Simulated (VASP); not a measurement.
# Cr (Im-3m) in VASP: relaxation of volume and atoms at fixed shape with LDA

Aim: the relaxation of volume and atoms at fixed shape of Cr with LDA.

Everything below comes from runs of VASP 6.6.1. Logs are shortened: lines on timing, memory, paths and dates and some standing lists are left out, and cuts for length are marked.

## (1) The cell of the first run

It takes space group Im-3m (No. 229, cubic). Conventional cell: a = 2.884 Å, b = 2.884 Å, c = 2.884 Å, α = 90.00°, β = 90.00°, γ = 90.00°. Within 3.3 Å of Cr (site symmetry m-3m) lie 14 Cr at 2.50 to 2.88 Å.

## (2) Relaxation of volume and atoms at fixed shape, LDA, collinear spin, antiferromagnetic start

The input, INCAR:

```
SYSTEM = Cr
PREC     = Accurate       ! precision mode
ENCUT    = 600            ! plane-wave cutoff, eV
EDIFF    = 1E-6           ! SCF threshold, eV
ISMEAR   = 1              ! smearing method
SIGMA    = 0.1            ! smearing width, eV
LREAL    = .FALSE.        ! projectors in reciprocal space
LASPH    = .TRUE.         ! aspherical terms in the spheres
NELM     = 150            ! most SCF steps
ALGO     = Normal         ! electronic algorithm
ISIF     = 8              ! what is computed and relaxed
LWAVE    = .FALSE.        ! write WAVECAR
LCHARG   = .FALSE.        ! write CHGCAR
ISPIN    = 2              ! spin polarisation
MAGMOM   = 1 -1           ! initial moments
LORBIT   = 11             ! projections on sites
LMAXMIX  = 4              ! l up to which the mixer works
GGA      = CA             ! functional
IBRION   = 2              ! ionic algorithm
NSW      = 80             ! ionic steps
EDIFFG   = -0.01          ! ionic threshold
```

The input, KPOINTS:

```
regular mesh
0
G
  18 18 18
  0 0 0
```

The input, POSCAR:

```
Cr
1.0
    2.8840000000      0.0000000000      0.0000000000
    0.0000000000      2.8840000000      0.0000000000
    0.0000000000      0.0000000000      2.8840000000
Cr
2
Direct
    0.0000000000      0.0000000000      0.0000000000
    0.5000000000      0.5000000000      0.5000000000
```

Potentials or basis: VASP PAW LDA potentials, release 64 (Cr_pv).

The run is started by

```bash
cat potpaw_LDA.64/Cr_pv/POTCAR > POTCAR
mpirun -np 1 vasp_std > vasp.out
```

OUTCAR:

```text
SYSTEM = Cr
   PREC = Accurate
   ENCUT = 600
   EDIFF = 1E-6
   ISMEAR = 1
   LREAL = .FALSE.
   LASPH = .TRUE.
   NELM = 150
   ISIF = 8
   ISPIN = 2
   LORBIT = 11
   GGA = CA
   IBRION = 2
   NSW = 80
   EDIFFG = -0.01

 ion  position               nearest neighbor table
   1  0.000  0.000  0.000-   2 2.50   2 2.50   2 2.50   2 2.50   2 2.50   2 2.50   2 2.50   2 2.50

   2  0.500  0.500  0.500-   1 2.50   1 2.50   1 2.50   1 2.50   1 2.50   1 2.50   1 2.50   1 2.50

  LATTYP: Found a simple cubic cell.
 ALAT       =     2.8840000000

  Lattice vectors:

 A1 = (   2.8840000000,   0.0000000000,   0.0000000000)
 A2 = (   0.0000000000,   2.8840000000,   0.0000000000)
 A3 = (   0.0000000000,   0.0000000000,   2.8840000000)

Analysis of symmetry for initial positions (statically):
=====================================================================
 Subroutine PRICEL returns following result:

  LATTYP: Found a body centered cubic cell.
 ALAT       =     2.8840000000

  Lattice vectors:

 A1 = (   1.4420000000,   1.4420000000,  -1.4420000000)
 A2 = (  -1.4420000000,   1.4420000000,   1.4420000000)
 A3 = (   1.4420000000,  -1.4420000000,   1.4420000000)

   2 primitive cells build up your supercell.

 Routine SETGRP: Setting up the symmetry group for a
 simple cubic supercell.

 Subroutine GETGRP returns: Found 48 space group operations
 (whereof 48 operations were pure point group operations)
 out of a pool of 48 trial point group operations.

The static configuration has the point symmetry O_h .

Analysis of symmetry for dynamics (positions and initial velocities):
=====================================================================
 Subroutine PRICEL returns following result:

  LATTYP: Found a body centered cubic cell.
 ALAT       =     2.8840000000

  Lattice vectors:

 A1 = (   1.4420000000,   1.4420000000,  -1.4420000000)
 A2 = (  -1.4420000000,   1.4420000000,   1.4420000000)
 A3 = (   1.4420000000,  -1.4420000000,   1.4420000000)

   2 primitive cells build up your supercell.

 Routine SETGRP: Setting up the symmetry group for a
 simple cubic supercell.

 Subroutine GETGRP returns: Found 48 space group operations
 (whereof 48 operations were pure point group operations)
 out of a pool of 48 trial point group operations.

The dynamic configuration has the point symmetry O_h .

Analysis of structural, dynamic, and magnetic symmetry:
=====================================================================
 Subroutine PRICEL returns following result:

  LATTYP: Found a body centered cubic cell.
 ALAT       =     2.8840000000

  Lattice vectors:

 A1 = (   1.4420000000,   1.4420000000,  -1.4420000000)
 A2 = (  -1.4420000000,   1.4420000000,   1.4420000000)
 A3 = (   1.4420000000,  -1.4420000000,   1.4420000000)

   2 primitive cells build up your supercell.

 Routine SETGRP: Setting up the symmetry group for a
 simple cubic supercell.

 Subroutine GETGRP returns: Found 48 space group operations
 (whereof 48 operations were pure point group operations)
 out of a pool of 48 trial point group operations.

The overall configuration has the point symmetry O_h .

 Subroutine INISYM returns: Found 48 space group operations
 (whereof 48 operations are pure point group operations),
 and found     2 'primitive' translations

----------------------------------------------------------------------------------------

                                     Primitive cell

  volume of cell :      11.9938

  direct lattice vectors                    reciprocal lattice vectors
     1.442000000  1.442000000 -1.442000000     0.346740638  0.346740638  0.000000000
    -1.442000000  1.442000000  1.442000000    -0.000000000  0.346740638  0.346740638
     1.442000000 -1.442000000  1.442000000     0.346740638  0.000000000  0.346740638

  length of vectors
     2.497617265  2.497617265  2.497617265     0.490365313  0.490365313  0.490365313

  position of ions in fractional coordinates (direct lattice)
     0.000000000  0.000000000  0.000000000

  ion indices of the primitive-cell ions
   primitive index   ion index
                 1           1

----------------------------------------------------------------------------------------

 KPOINTS: regular mesh

Automatic generation of k-mesh.
 Grid dimensions read from file:
 generate k-points for:   18   18   18

 Generating k-lattice:

  Cartesian coordinates                     Fractional coordinates (reciprocal lattice)
     0.019263369  0.000000000  0.000000000     0.055555556  0.000000000  0.000000000
     0.000000000  0.019263369  0.000000000     0.000000000  0.055555556  0.000000000
     0.000000000  0.000000000  0.019263369     0.000000000  0.000000000  0.055555556

  Length of vectors
     0.019263369  0.019263369  0.019263369

  Shift w.r.t. Gamma in fractional coordinates (k-lattice)
     0.000000000  0.000000000  0.000000000

 Subroutine IBZKPT returns following result:
 ===========================================

 Found    220 irreducible k-points:

 Following reciprocal coordinates:
            Coordinates               Weight
  0.000000  0.000000  0.000000      1.000000
  0.055556  0.000000  0.000000      6.000000
  0.111111  0.000000  0.000000      6.000000
  0.166667  0.000000  0.000000      6.000000
  0.222222  0.000000  0.000000      6.000000
  0.277778  0.000000  0.000000      6.000000
[... 16 lines left out ...]
  0.277778  0.111111  0.000000     24.000000
  0.333333  0.111111  0.000000     24.000000
 [... further k-points ...]
   k-points           NKPTS =    220   k-points in BZ     NKDIM =    220   number of bands    NBANDS=     16
   number of dos      NEDOS =    301   number of ions     NIONS =      2
   total plane-waves  NPLWV =  13824
   dimension x,y,z NGX =    24 NGY =   24 NGZ =   24
   dimension x,y,z NGXF=    48 NGYF=   48 NGZF=   48
   ions per type =               2
   NGX,Y,Z   is equivalent  to a cutoff of  13.83, 13.83, 13.83 a.u.
   NGXF,Y,Z  is equivalent  to a cutoff of  27.67, 27.67, 27.67 a.u.
 SYSTEM =  Cr
   PREC   = accura    normal or accurate (medium, high low for compatibility)
   ISTART =      0    job   : 0-new  1-cont  2-samecut
   ICHARG =      2    charge: 1-file 2-atom 10-const
   ISPIN  =      2    spin polarized calculation?
   LNONCOLLINEAR =      F non collinear calculations
   LSORBIT =      F    spin-orbit coupling
   LASPH  =      T    aspherical Exc in radial PAW
   ENCUT  =  600.0 eV  44.10 Ry    6.64 a.u.   5.76  5.76  5.76*2*pi/ulx,y,z
   NELM   =    150;   NELMIN=  2; NELMDL= -5     # of ELM steps
   EDIFF  = 0.1E-05   stopping-criterion for ELM
   LREAL  =      F    real-space projection
   EDIFFG = -.1E-01   stopping-criterion for IOM
   NSW    =     80    number of steps for IOM
   IBRION =      2    ionic relax: 0-MD 1-quasi-New 2-CG
   NFREE  =      1    steps in history (QN), initial steepest desc. (CG)
   ISIF   =      8    stress and relaxation
   ISYM   =      2    0-nonsym 1-usesym 2-fastsym
   POTIM  = 0.5000    time-step for ionic-motion
   TEBEG  =    0.0;   TEEND  =   0.0 temperature during run
   PSTRESS=    0.0 pullay stress
   NELECT =      24.0000    total number of electrons
   NUPDOWN=      -1.0000    fix difference up-down
   EMIN   =  10.00;   EMAX   =-10.00  energy-range for DOS
   EFERMI =   0.00;   METHOD = LEGACY
   ISMEAR =     1;   SIGMA  =   0.10  broadening in eV -4-tet -1-fermi 0-gaus
   EFERMI_NEDOS =   21; number of points for ismear=-14 and -15
   IALGO  =     38    algorithm
   IMIX   =      4    mixing-type and parameters
     AMIX     =   0.40;   BMIX     =  1.00
     AMIX_MAG =   1.60;   BMIX_MAG =  1.00
  volume/ion in A,a.u.               =      11.99        80.94
  Fermi-wavevector in a.u.,A,eV,Ry     =   1.637382  3.094203 36.477485  2.681020
  Thomas-Fermi vector in A             =   2.728531
   LORBIT       =     11    0 simple, 1 ext, 2 COOP (PROOUT), +10 PAW based schemes
   GGA     = CA    functional components
   LHFCALC =     F    Hartree Fock is set to
   AEXX    =    0.0000 exact exchange contribution
   IVDW    =     0    specifies the selected vdW correction
   LEPSILON=     F    determine dielectric tensor
   LRPA    =     F    only Hartree local field effects (RPA)
 conjugate gradient relaxation of ions
 spin polarized calculation
 Methfessel and Paxton  Order N= 1 SIGMA  =   0.10
  energy-cutoff  :      600.00
  volume of cell :       23.99
 maximum number of plane-waves:       840
 NGX is ok and might be reduce to    24

--------------------------------------- Ionic step        1  -------------------------------------------

 number of electron      23.9999980 magnetization      -0.0000000

 number of electron      23.9999980 magnetization       0.0000000

 Free energy of the ion-electron system (eV)
  ---------------------------------------------------
  ext. energy  EPLUGINS =         0.00000000
  ---------------------------------------------------
  free energy    TOTEN  =       -21.06460306 eV

  energy without entropy =      -21.06485498  energy(sigma->0) =      -21.06468703

------------------------ aborting loop because EDIFF is reached ----------------------------------------

  FORCE on cell =-STRESS in cart. coord.  units (eV):
  Direction    XX          YY          ZZ          XY          YZ          ZX
  --------------------------------------------------------------------------------------
  -------------------------------------------------------------------------------------
  Total       -3.6967778     -3.6967778     -3.6967778      0.0000000      0.0000000      0.0000000
  in kB     -246.9153931   -246.9153931   -246.9153931      0.0000000      0.0000000      0.0000000
  external PRESSURE =    -246.9153931 kB  Pullay stress =       0.0000000 kB
[... 213 lines left out ...]
--------------------------------------- Ionic step        7  -------------------------------------------

 number of electron      24.0000018 magnetization      -0.0000000

 number of electron      24.0000018 magnetization       0.0000000

 Free energy of the ion-electron system (eV)
  ---------------------------------------------------
  ext. energy  EPLUGINS =         0.00000000
  ---------------------------------------------------
  free energy    TOTEN  =       -21.25992052 eV

  energy without entropy =      -21.25983286  energy(sigma->0) =      -21.25989130

 E-fermi :  11.7602     XC(G=0): -14.3798

 val. band max:       11.7569154813   @ k =   0.5000   0.1111   0.1111
 cond. band min:      11.7672341987   @ k =   0.3889   0.3889   0.0000
 fundamental gap:      0.0103187175
 Fermi energy:        11.7602191668

 spin component 1

 k-point     1 :       0.0000    0.0000    0.0000
  band No.  band energies     occupation
      1     -31.2894      1.00000
      2     -31.2894      1.00000
      3     -31.2894      1.00000
      4     -30.5065      1.00000
      5     -30.5065      1.00000
      6     -30.5065      1.00000
[... 8 lines left out ...]
     15      14.4347      0.00000
     16      14.4347      0.00000
[... 420 lines left out ...]
  band No.  band energies     occupation
      1     -31.3550      1.00000
      2     -31.0709      1.00000
      3     -30.9960      1.00000
      4     -30.9883      1.00000
      5     -30.7025      1.00000
      6     -30.6161      1.00000
[... 8 lines left out ...]
     15      12.1863     -0.00000
     16      13.4801     -0.00000

 [... further k-points ...]

 spin component 2

 k-point     1 :       0.0000    0.0000    0.0000
  band No.  band energies     occupation
      1     -31.2894      1.00000
      2     -31.2894      1.00000
      3     -31.2894      1.00000
      4     -30.5065      1.00000
      5     -30.5065      1.00000
      6     -30.5065      1.00000
[... 8 lines left out ...]
     15      14.4347      0.00000
     16      14.4347      0.00000
[... 420 lines left out ...]
  band No.  band energies     occupation
      1     -31.3550      1.00000
      2     -31.0709      1.00000
      3     -30.9960      1.00000
      4     -30.9883      1.00000
      5     -30.7025      1.00000
      6     -30.6161      1.00000
[... 8 lines left out ...]
     15      12.1863     -0.00000
     16      13.4801     -0.00000

 [... further k-points ...]
[... 5 lines left out ...]
  --------------------------------------------------------------------------------------
  -------------------------------------------------------------------------------------
  Total        0.0178441      0.0178441      0.0178441     -0.0000000     -0.0000000      0.0000000
  in kB        1.3190846      1.3190846      1.3190846     -0.0000000     -0.0000000      0.0000000
  external PRESSURE =       1.3190846 kB  Pullay stress =       0.0000000 kB
[... 17 lines left out ...]
  FREE ENERGIE OF THE ION-ELECTRON SYSTEM (eV)
  ---------------------------------------------------
  free  energy   TOTEN  =       -21.2599205182 eV

  energy  without entropy=      -21.2598328644  energy(sigma->0) =      -21.25989130

 reached required accuracy - stopping structural energy minimisation

 total charge

# of ion       s       p       d       tot
------------------------------------------
    1        0.448   6.440   4.318  11.206
    2        0.448   6.440   4.318  11.206
--------------------------------------------------
tot          0.897  12.881   8.635  22.413

 magnetization (x)

# of ion       s       p       d       tot
------------------------------------------
    1       -0.000  -0.000  -0.000  -0.000
    2        0.000   0.000   0.000   0.000
--------------------------------------------------
tot          0.000   0.000   0.000   0.000
```

It took 16 min on 1 thread of Oxide Virtual Turin-like, shared host; peak memory 0.23 GiB.

Results:

| Item | Value |
| --- | --- |
| Free energy | -21.2599 eV |
| Relaxed volume | 10.84 Å³/atom |
| Relaxed cell | a = 2.788 Å, b = 2.788 Å, c = 2.788 Å, α = 90.00°, β = 90.00°, γ = 90.00° |
| Space group after relaxing (to 0.1 Å) | Im-3m (No. 229) |
| Energy gained by relaxing | 97.7 meV/atom |
| Ionic steps | 7 |
| Pressure after relaxing | 0.1 GPa |
| Band gap on the k mesh | zero (filled and empty bands overlap) |
| Net moment | 0.00 μB per cell |
| Valence electrons inside the program's atomic spheres | Cr 11.21 |

Step by step:
```
step  energy change (eV)  largest force (eV/Å)  pressure (GPa)  volume (Å³)
   1              0.0000                0.0000          -24.69        23.99
   2              0.5521                0.0000           78.61        18.13
   3             -0.1946                0.0000           -1.77        21.80
   4             -0.1953                0.0000           -0.32        21.70
   5             -0.1953                0.0000            0.40        21.65
   6             -0.1952                0.0000           -0.82        21.73
   7             -0.1953                0.0000            0.13        21.67
```

Final structure:
```xyz
2
Lattice="2.7881 0.0000 0.0000 0.0000 2.7881 0.0000 0.0000 0.0000 2.7881" Properties=species:S:1:pos:R:3 pbc="T T T"
Cr    0.0000    0.0000    0.0000
Cr    1.3941    1.3941    1.3941
```

Caveat: the moments typed at the start vanished in this run.
